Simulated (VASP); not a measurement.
# TiO2 in VASP: settings compared

The runs below take TiO2 through single point, relaxation of cell and atoms, with PBE, PBE+U.

Everything below comes from runs of VASP 6.6.1. Logs are shortened: lines on timing, memory, paths and dates and some standing lists are left out, and cuts for length are marked.

## (1) The cell of the first run

The typed cell holds 6 atoms: a = 4.600 Å, b = 4.600 Å, c = 2.959 Å, α = 90.00°, β = 90.00°, γ = 90.00°.

## (2) Single point, PBE (atoms moved at random)

File INCAR:

```
SYSTEM = TiO2
  ALGO = Normal
  EDIFF = 1E-6
  ENCUT = 520
  GGA = PE
  ISIF = 2
  ISMEAR = -1
  LASPH = .True.
  LCHARG = .True.
  LELF = .True.
  LREAL = .False.
  LVHAR = .True.
  LWAVE = .False.
  NBANDS = 33
  NELM = 100
  PREC = Accurate
  SIGMA = 0.05
```

File KPOINTS:

```
k-points
0
Gamma
  6 6 9
  0 0 0
```

File POSCAR:

```
TiO2
1.0
    4.5998373239      0.0000000000      0.0000000000
    0.0000000000      4.5998373239      0.0000000000
    0.0000000000      0.0000000000      2.9592135600
Ti O
2 4
Direct
   -0.0071520000      0.0075740000      0.4974220000
    0.4918730000      0.5106150000     -0.0034650000
    0.3065360000      0.3035420000      0.4963890000
    0.1892690000      0.8078500000      0.0048570000
    0.7955150000      0.1941590000      0.0070300000
    0.6990960000      0.7056660000      0.5098970000
```

Potentials or basis: VASP PAW PBE potentials, release 64 (Ti_sv, O).

Started as:

```bash
$ cat potpaw_PBE.64/Ti_sv/POTCAR potpaw_PBE.64/O/POTCAR > POTCAR
$ mpirun -np 1 vasp_std > vasp.out
```

OUTCAR:

```text
SYSTEM = TiO2
   EDIFF = 1E-6
   ENCUT = 520
   GGA = PE
   ISIF = 2
   ISMEAR = -1
   LASPH = .True.
   LREAL = .False.
   NELM = 100
   PREC = Accurate

 ion  position               nearest neighbor table
   1  0.993  0.008  0.497-   5 1.91   6 1.94   4 1.95   5 1.96   4 1.98   3 1.98
   2  0.492  0.511  0.997-   6 1.95   4 1.95   3 1.95   3 1.96   6 2.01   5 2.02
   3  0.307  0.304  0.496-   2 1.95   2 1.96   1 1.98
   4  0.189  0.808  0.005-   1 1.95   2 1.95   1 1.98
   5  0.796  0.194  0.007-   1 1.91   1 1.96   2 2.02
   6  0.699  0.706  0.510-   1 1.94   2 1.95   2 2.01

  LATTYP: Found a simple tetragonal cell.
 ALAT       =     4.5998373239
 C/A-ratio  =     0.6433300466

  Lattice vectors:

 A1 = (   4.5998373239,   0.0000000000,   0.0000000000)
 A2 = (   0.0000000000,   4.5998373239,   0.0000000000)
 A3 = (   0.0000000000,   0.0000000000,   2.9592135600)

Analysis of symmetry for initial positions (statically):
=====================================================================
 Subroutine PRICEL returns:
 Original cell was already a primitive cell.

 Routine SETGRP: Setting up the symmetry group for a
 simple tetragonal supercell.

 Subroutine GETGRP returns: Found  1 space group operations
 (whereof  1 operations were pure point group operations)
 out of a pool of 16 trial point group operations.

The static configuration has the point symmetry C_1 .

Analysis of symmetry for dynamics (positions and initial velocities):
=====================================================================
 Subroutine PRICEL returns:
 Original cell was already a primitive cell.

 Routine SETGRP: Setting up the symmetry group for a
 simple tetragonal supercell.

 Subroutine GETGRP returns: Found  1 space group operations
 (whereof  1 operations were pure point group operations)
 out of a pool of 16 trial point group operations.

The dynamic configuration has the point symmetry C_1 .

 Subroutine INISYM returns: Found  1 space group operations
 (whereof  1 operations are pure point group operations),
 and found     1 'primitive' translations

----------------------------------------------------------------------------------------

                                     Primitive cell

  volume of cell :      62.6125

  direct lattice vectors                    reciprocal lattice vectors
     4.599837324  0.000000000  0.000000000     0.217398993  0.000000000  0.000000000
     0.000000000  4.599837324  0.000000000     0.000000000  0.217398993  0.000000000
     0.000000000  0.000000000  2.959213560     0.000000000  0.000000000  0.337927622

  length of vectors
     4.599837324  4.599837324  2.959213560     0.217398993  0.217398993  0.337927622

  position of ions in fractional coordinates (direct lattice)
     0.992848000  0.007574000  0.497422000
     0.491873000  0.510615000  0.996535000
     0.306536000  0.303542000  0.496389000
     0.189269000  0.807850000  0.004857000
     0.795515000  0.194159000  0.007030000
     0.699096000  0.705666000  0.509897000

  ion indices of the primitive-cell ions
   primitive index   ion index
                 1           1
                 2           2
                 3           3
                 4           4
                 5           5
                 6           6

----------------------------------------------------------------------------------------

 KPOINTS: k-points

Automatic generation of k-mesh.
 Grid dimensions read from file:
 generate k-points for:    6    6    9

 Generating k-lattice:

  Cartesian coordinates                     Fractional coordinates (reciprocal lattice)
     0.036233165  0.000000000  0.000000000     0.166666667  0.000000000  0.000000000
     0.000000000  0.036233165  0.000000000     0.000000000  0.166666667  0.000000000
     0.000000000  0.000000000  0.037547514     0.000000000  0.000000000  0.111111111

  Length of vectors
     0.036233165  0.036233165  0.037547514

  Shift w.r.t. Gamma in fractional coordinates (k-lattice)
     0.000000000  0.000000000  0.000000000

 Subroutine IBZKPT returns following result:
 ===========================================

 Found    164 irreducible k-points:

 Following reciprocal coordinates:
            Coordinates               Weight
  0.000000  0.000000  0.000000      1.000000
  0.166667  0.000000  0.000000      2.000000
  0.000000  0.166667  0.000000      2.000000
  0.333333  0.000000  0.000000      2.000000
  0.000000  0.333333  0.000000      2.000000
  0.500000  0.000000  0.000000      1.000000
[... 16 lines left out ...]
  0.000000  0.166667  0.111111      2.000000
 -0.166667  0.000000  0.111111      2.000000
 [... further k-points ...]
   k-points           NKPTS =    164   k-points in BZ     NKDIM =    164   number of bands    NBANDS=     33
   number of dos      NEDOS =    301   number of ions     NIONS =      6
   total plane-waves  NPLWV =  31104
   dimension x,y,z NGX =    36 NGY =   36 NGZ =   24
   dimension x,y,z NGXF=    72 NGYF=   72 NGZF=   48
   ions per type =               2   4
   NGX,Y,Z   is equivalent  to a cutoff of  13.01, 13.01, 13.48 a.u.
   NGXF,Y,Z  is equivalent  to a cutoff of  26.02, 26.02, 26.97 a.u.
 SYSTEM =  TiO2
   PREC   = accura    normal or accurate (medium, high low for compatibility)
   ISTART =      0    job   : 0-new  1-cont  2-samecut
   ICHARG =      2    charge: 1-file 2-atom 10-const
   ISPIN  =      1    spin polarized calculation?
   LNONCOLLINEAR =      F non collinear calculations
   LSORBIT =      F    spin-orbit coupling
   LASPH  =      T    aspherical Exc in radial PAW
   ENCUT  =  520.0 eV  38.22 Ry    6.18 a.u.   8.55  8.55  5.50*2*pi/ulx,y,z
   NELM   =    100;   NELMIN=  2; NELMDL= -5     # of ELM steps
   EDIFF  = 0.1E-05   stopping-criterion for ELM
   LREAL  =      F    real-space projection
   EDIFFG = 0.1E-04   stopping-criterion for IOM
   NSW    =      0    number of steps for IOM
   IBRION =     -1    ionic relax: 0-MD 1-quasi-New 2-CG
   NFREE  =      0    steps in history (QN), initial steepest desc. (CG)
   ISIF   =      2    stress and relaxation
   ISYM   =      2    0-nonsym 1-usesym 2-fastsym
   POTIM  = 0.5000    time-step for ionic-motion
   TEBEG  =    0.0;   TEEND  =   0.0 temperature during run
   PSTRESS=    0.0 pullay stress
   NELECT =      48.0000    total number of electrons
   NUPDOWN=      -1.0000    fix difference up-down
   EMIN   =  10.00;   EMAX   =-10.00  energy-range for DOS
   EFERMI =   0.00;   METHOD = LEGACY
   ISMEAR =    -1;   SIGMA  =   0.05  broadening in eV -4-tet -1-fermi 0-gaus
   EFERMI_NEDOS =   21; number of points for ismear=-14 and -15
   IALGO  =     38    algorithm
   IMIX   =      4    mixing-type and parameters
     AMIX     =   0.40;   BMIX     =  1.00
     AMIX_MAG =   1.60;   BMIX_MAG =  1.00
  volume/ion in A,a.u.               =      10.44        70.42
  Fermi-wavevector in a.u.,A,eV,Ry     =   1.498309  2.831394 30.544140  2.244931
  Thomas-Fermi vector in A             =   2.610085
   LORBIT       =      0    0 simple, 1 ext, 2 COOP (PROOUT), +10 PAW based schemes
   GGA     = PE    functional components
   LHFCALC =     F    Hartree Fock is set to
   AEXX    =    0.0000 exact exchange contribution
   IVDW    =     0    specifies the selected vdW correction
   LEPSILON=     F    determine dielectric tensor
   LRPA    =     F    only Hartree local field effects (RPA)
 non-spin polarized calculation
  energy-cutoff  :      520.00
  volume of cell :       62.61
 maximum number of plane-waves:      1720
 NGX is ok and might be reduce to    36

 number of electron      48.0000000 magnetization

 Free energy of the ion-electron system (eV)
  ---------------------------------------------------
  ext. energy  EPLUGINS =         0.00000000
  ---------------------------------------------------
  free energy    TOTEN  =       -53.61731236 eV

  energy without entropy =      -53.61731236  energy(sigma->0) =      -53.61731236

 E-fermi :   5.7197     XC(G=0): -11.3996

 val. band max:        4.8529384985   @ k =   0.0000   0.0000   0.0000
 cond. band min:       6.6225520076   @ k =   0.5000   0.5000   0.0000
 fundamental gap:      1.7696135091
 Fermi energy:         5.7197061696

 k-point     1 :       0.0000    0.0000    0.0000
  band No.  band energies     occupation
      1     -52.1648      2.00000
      2     -52.0376      2.00000
      3     -28.4437      2.00000
      4     -28.4148      2.00000
      5     -28.2578      2.00000
      6     -28.2502      2.00000
[... 25 lines left out ...]
     32      11.1905      0.00000
     33      11.4455      0.00000

 k-point     2 :       0.1667    0.0000    0.0000
  band No.  band energies     occupation
      1     -52.1647      2.00000
      2     -52.0377      2.00000
      3     -28.4370      2.00000
      4     -28.4059      2.00000
      5     -28.2602      2.00000
      6     -28.2572      2.00000
[... 25 lines left out ...]
     32      11.1002      0.00000
     33      11.3651      0.00000

 k-point     3 :       0.0000    0.1667    0.0000
  band No.  band energies     occupation
      1     -52.1647      2.00000
      2     -52.0377      2.00000
      3     -28.4370      2.00000
      4     -28.4059      2.00000
      5     -28.2603      2.00000
      6     -28.2572      2.00000
[... 25 lines left out ...]
     32      11.0984      0.00000
     33      11.3673      0.00000

 k-point     4 :       0.3333    0.0000    0.0000
  band No.  band energies     occupation
      1     -52.1644      2.00000
      2     -52.0380      2.00000
      3     -28.4217      2.00000
      4     -28.3828      2.00000
      5     -28.2852      2.00000
      6     -28.2564      2.00000
[... 673 lines left out ...]
     32      10.8906      0.00000
     33      11.1508      0.00000

 k-point    23 :       0.0000    0.1667    0.1111
  band No.  band energies     occupation
      1     -52.1601      2.00000
      2     -52.0331      2.00000
      3     -28.4244      2.00000
      4     -28.3968      2.00000
      5     -28.3098      2.00000
      6     -28.2541      2.00000
[... 25 lines left out ...]
     32      10.8882      0.00000
     33      11.1492      0.00000

 k-point    24 :      -0.1667    0.0000    0.1111
  band No.  band energies     occupation
      1     -52.1601      2.00000
      2     -52.0331      2.00000
      3     -28.4235      2.00000
      4     -28.3968      2.00000
      5     -28.3103      2.00000
      6     -28.2540      2.00000
[... 25 lines left out ...]
     32      10.9065      0.00000
     33      11.1466      0.00000

 [... further k-points ...]

------------------------ aborting loop because EDIFF is reached ----------------------------------------

  FORCE on cell =-STRESS in cart. coord.  units (eV):
  Direction    XX          YY          ZZ          XY          YZ          ZX
  --------------------------------------------------------------------------------------
  -------------------------------------------------------------------------------------
  Total        1.9833187      1.9239090      1.7310806      0.0721469     -0.2303604     -0.1280065
  in kB       50.7506764     49.2304567     44.2962152      1.8461509     -5.8946386     -3.2755276
  external PRESSURE =      48.0924494 kB  Pullay stress =       0.0000000 kB

 VOLUME and BASIS-vectors are now :
 -----------------------------------------------------------------------------
  energy-cutoff  :      520.00
  volume of cell :       62.61
      direct lattice vectors                 reciprocal lattice vectors
     4.599837324  0.000000000  0.000000000     0.217398993  0.000000000  0.000000000
     0.000000000  4.599837324  0.000000000     0.000000000  0.217398993  0.000000000
     0.000000000  0.000000000  2.959213560     0.000000000  0.000000000  0.337927622

 POSITION                                       TOTAL-FORCE (eV/Angst)
 -----------------------------------------------------------------------------------
      4.56694      0.03484      1.47198        -0.026927      0.105883      0.022404
      2.26254      2.34875      2.94896         0.057713     -0.086060     -0.023851
      1.41002      1.39624      1.46892         0.049380      0.426910      0.254697
      0.87061      3.71598      0.01437         0.360938     -0.238776     -0.004443
      3.65924      0.89310      0.02080         0.118385      0.398733     -0.092845
      3.21573      3.24595      1.50889        -0.559489     -0.606691     -0.155963
 -----------------------------------------------------------------------------------
    total drift:                               -0.000822      0.000691     -0.000499

  FREE ENERGIE OF THE ION-ELECTRON SYSTEM (eV)
  ---------------------------------------------------
  free  energy   TOTEN  =       -53.6173123602 eV

  energy  without entropy=      -53.6173123594  energy(sigma->0) =      -53.61731236
```

Wall time 3.1 min (1 thread of Intel Xeon Platinum 8488C (Sapphire Rapids), shared host); peak memory 0.36 GiB.

What came out:

| Item | Value |
| --- | --- |
| Free energy | -53.6173 eV |
| Pressure | 4.8 GPa |
| Largest force | 0.840 eV/Å |
| Band gap on the k mesh | 1.77 eV (least direct gap 1.80 eV) |

Forces on the atoms (eV/Å):
```
Ti  -0.027  0.106  0.022
Ti   0.058 -0.086 -0.024
O    0.049  0.427  0.255
O    0.361 -0.239 -0.004
O    0.118  0.399 -0.093
O   -0.559 -0.607 -0.156
```

Stress tensor (GPa, compression positive):
```
 5.08  0.18 -0.33
 0.18  4.92 -0.59
-0.33 -0.59  4.43
```

Caveat: the cell differs from its parent crystal (atoms moved at random); the cell stands under pressure. A k mesh can miss the band edges.

## (3) Single point, PBE+U

File INCAR:

```
ALGO = Normal
EDIFF = 1E-6
ENCUT = 1340
GGA = PE
GGA_COMPAT = False
ISIF = 2
ISMEAR = -1
LASPH = True
LCHARG = True
LDAU = True
LDAUJ = 0 0
LDAUL = 2 -1
LDAUPRINT = 1
LDAUTYPE = 2
LDAUU = 3 0
LELF = True
LMAXMIX = 4
LREAL = False
LVHAR = True
LWAVE = False
NBANDS = 33
NELM = 200
PREC = Accurate
SIGMA = 0.05
```

File KPOINTS:

```
k-points
0
Gamma
  6 6 9
```

File POSCAR:

```
TiO2
1.0
    4.5998373239      0.0000000000      0.0000000000
    0.0000000000      4.5998373239      0.0000000000
    0.0000000000      0.0000000000      2.9592135600
Ti O
2 4
Direct
    0.0000000000      0.0000000000      0.5000000000
    0.5000000000      0.5000000000      0.0000000000
    0.3043213200      0.3043213200      0.5000000000
    0.1956786800      0.8043213200      0.0000000000
    0.8043213200      0.1956786800      0.0000000000
    0.6956786800      0.6956786800      0.5000000000
```

Potentials or basis: VASP PAW PBE potentials, release 64 (Ti_sv, O_h).

Started as:

```bash
$ cat potpaw_PBE.64/Ti_sv/POTCAR potpaw_PBE.64/O_h/POTCAR > POTCAR
$ mpirun -np 1 vasp_std > vasp.out
```

Wall time 5.3 min (1 thread of Intel Xeon Platinum 8488C (Sapphire Rapids), shared host); peak memory 0.54 GiB.

Results (log left out):

```
Free energy            : -49.6673 eV
Pressure               : 10.2 GPa
Largest force          : 0.099 eV/Å
Band gap on the k mesh : 2.23 eV
```

Forces in eV/Å, atoms in the order of the input:
```
Ti   0.000  0.000  0.000
Ti   0.000  0.000  0.000
O   -0.070 -0.070  0.000
O    0.070 -0.070  0.000
O   -0.070  0.070  0.000
O    0.070  0.070  0.000
```

Stress tensor (GPa, compression positive):
```
 9.12  0.00  0.00
 0.00  9.12  0.00
 0.00  0.00 12.26
```

Levels at points of the mesh, in eV from the valence-band top:
```tsv
k point	band 22	band 23	band 24	band 25	band 26	band 27
(0.00, 0.00, 0.00)	-0.51	-0.51	0.00	2.23	2.45	2.79
(0.50, 0.00, 0.00)	-1.68	-0.77	-0.77	2.85	2.85	3.39
(0.50, 0.50, 0.00)	-1.40	-1.16	-1.16	2.23	2.23	2.89
```

Eigenvalues of the final occupation matrices:
```
    site  spin  trace               eigenvalues
site 1 d     1   0.82  0.09 0.10 0.11 0.25 0.27
site 1 d     2   0.82  0.09 0.10 0.11 0.25 0.27
site 2 d     1   0.82  0.09 0.10 0.11 0.25 0.27
site 2 d     2   0.82  0.09 0.10 0.11 0.25 0.27
```

Caveat: the cell stands under pressure. A k mesh can miss the band edges.

## (4) Relaxation of cell and atoms, PBE, target pressure 20 GPa, at which the enthalpy is minimised

File INCAR:

```
PREC = Accurate
ENCUT = 600
EDIFF = 1E-6
ISMEAR = -1
SIGMA = 0.05
LREAL = F
LASPH = T
NELM = 80
ALGO = Normal
ISIF = 3
LWAVE = F
LCHARG = F
GGA = PE
IBRION = 2
NSW = 60
EDIFFG = -0.01
PSTRESS = 200.0
```

File KPOINTS:

```
Automatic mesh
0
Gamma
  6 6 9
```

POSCAR is that of step 3.

Potentials or basis: VASP PAW PBE potentials, release 64 (Ti_sv, O).

Started as:

```bash
$ cat potpaw_PBE.64/Ti_sv/POTCAR potpaw_PBE.64/O/POTCAR > POTCAR
$ mpirun -np 1 vasp_std > vasp.out
```

Run time: 4.4 min. Hardware: 1 thread of AMD EPYC 9R45 (Zen 5), shared host; peak memory 0.22 GiB.

It converged, with:

```yaml
Free_energy: -53.3979 eV
Relaxed_volume: 9.84 Å³/atom
Relaxed_cell: a = 4.499 Å, b = 4.499 Å, c = 2.919 Å, α = 90.00°, β = 90.00°, γ = 90.00°
Space_group_after_relaxing_to_0.1_Å: P4_2/mnm (No. 136)
Energy_change_on_relaxing_the_run_minimises_the_enthalpy: +43.8 meV/atom
Ionic_steps: 8
Pressure_after_relaxing: 19.9 GPa
Band_gap_on_the_k_mesh: 1.91 eV
```

Stress tensor (GPa, compression positive):
```
19.87  0.00  0.00
 0.00 19.87  0.00
 0.00  0.00 20.05
```

Step by step:
```csv
step,energy change (eV),largest force (eV/Å),pressure (GPa),volume (Å³)
1,0.0000,0.0197,4.68,62.61
2,1.4259,0.8446,54.31,54.00
3,0.2415,0.2861,19.55,59.33
4,0.2510,0.2930,19.91,59.25
5,0.2684,0.0350,20.08,59.03
6,0.2666,0.0150,20.08,59.04
7,0.2661,0.0095,20.05,59.04
8,0.2630,0.0001,19.93,59.07
```

Final structure:
```
Ti O
1.0
     4.49862    0.00000    0.00000
     0.00000    4.49862    0.00000
     0.00000    0.00000    2.91874
Ti O
2 4
Direct
  0.00000 0.00000 0.50000
  0.50000 0.50000 0.00000
  0.30257 0.30257 0.50000
  0.19743 0.80257 0.00000
  0.80257 0.19743 0.00000
  0.69743 0.69743 0.50000
```

Levels at points of the mesh, in eV from the valence-band top:
| k point | band 21 | band 22 | band 23 | band 24 | band 25 | band 26 | band 27 | band 28 |
| --- | --- | --- | --- | --- | --- | --- | --- | --- |
| (0.00, 0.00, 0.00) | -0.76 | -0.50 | -0.50 | 0.00 | 1.91 | 2.20 | 2.45 | 2.59 |
| (0.50, 0.00, 0.00) | -1.81 | -1.81 | -0.81 | -0.81 | 2.63 | 2.63 | 3.22 | 3.22 |
| (0.50, 0.50, 0.00) | -1.41 | -1.41 | -1.14 | -1.14 | 1.95 | 1.95 | 2.62 | 2.62 |

Caveat: the cell is relaxed towards a set pressure, so the run minimises the enthalpy, not the energy. A k mesh can miss the band edges.

## (5) The runs side by side

| task | level | potentials or basis | U | cell | cutoff (eV) | gap on the mesh (eV) | pressure (GPa) | largest force (eV/Å) |
| --- | --- | --- | --- | --- | --- | --- | --- | --- |
| single point | PBE | VASP PAW PBE potentials, release 64 (Ti_sv, O) | - | as given, atomic positions A | 520 | 1.77 | 4.8 | 0.84 |
| single point | PBE+U | VASP PAW PBE potentials, release 64 (Ti_sv, O_h) | Ti d U = 3.0 eV | as given, atomic positions B | 1340 | 2.23 | 10.2 | 0.10 |
| relaxation of cell and atoms | PBE | VASP PAW PBE potentials, release 64 (Ti_sv, O) | - | relaxed to 20 GPa, atomic positions B | 600 | 1.91 | 19.9 | - |

Alike in all rows: no spin polarisation; k mesh 6 × 6 × 9; smearing fermi-dirac 0.05 eV.

Caveats: the cell stands under pressure (at least some runs); the cell is relaxed towards a set pressure, so the run minimises the enthalpy, not the energy (at least some runs).

Total energies depend on the potentials used, so only differences within one code and one set of settings carry meaning.
